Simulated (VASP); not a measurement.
Runs of VASP 6.6.1 on Na. The structure is that of space group P6_3/mmc (No. 194), or close to it. The cells are those of the table. This isn't the form of Na at room conditions, which is bcc.

```csv
task,cell,cutoff (eV),gap on the mesh (eV),pressure (GPa)
single point,"a = 3.817, b = 3.817, c = 6.235 Å, angles 90.0, 90.0, 120.0°, 2 atoms",500,none,-0.5
electric field gradients,"a = 3.767, b = 3.767, c = 6.339 Å, angles 90.0, 90.0, 120.0°, 2 atoms",400,none,-0.7
electric field gradients,"a = 3.767, b = 3.767, c = 6.277 Å, angles 90.0, 90.0, 120.0°, 2 atoms",400,none,(a)
electric field gradients,"a = 3.767, b = 3.767, c = 5.969 Å, angles 90.0, 90.0, 120.0°, 2 atoms",400,none,-0.3
electric field gradients,"a = 3.767, b = 3.767, c = 6.031 Å, angles 90.0, 90.0, 120.0°, 2 atoms",400,none,-0.3
```

Alike in all rows: level PBEsol; potentials or basis VASP PAW PBE potentials, release 64 (Na_pv); no spin polarisation; k mesh 13 × 13 × 7; smearing fermi-dirac 0.05 eV.

Question: Fill in the values left out.

Answer: (a) -0.6.

Caveats: the PAW data sets were made with another functional, which shifts forces and pressure a little.

A gap of «none» marks levels without a gap at the run's occupations.

Run times: 5 timed runs behind this (inputs of 2 atoms) took 32 to 59 s of wall time each (median 48 s), on one MPI rank of Intel Xeon 8481C. For example: PBEsol single point, 32 s. Launch command: `mpirun -np 1 vasp_std > vasp.out`. The hosts were shared with other jobs, which can slow a run.
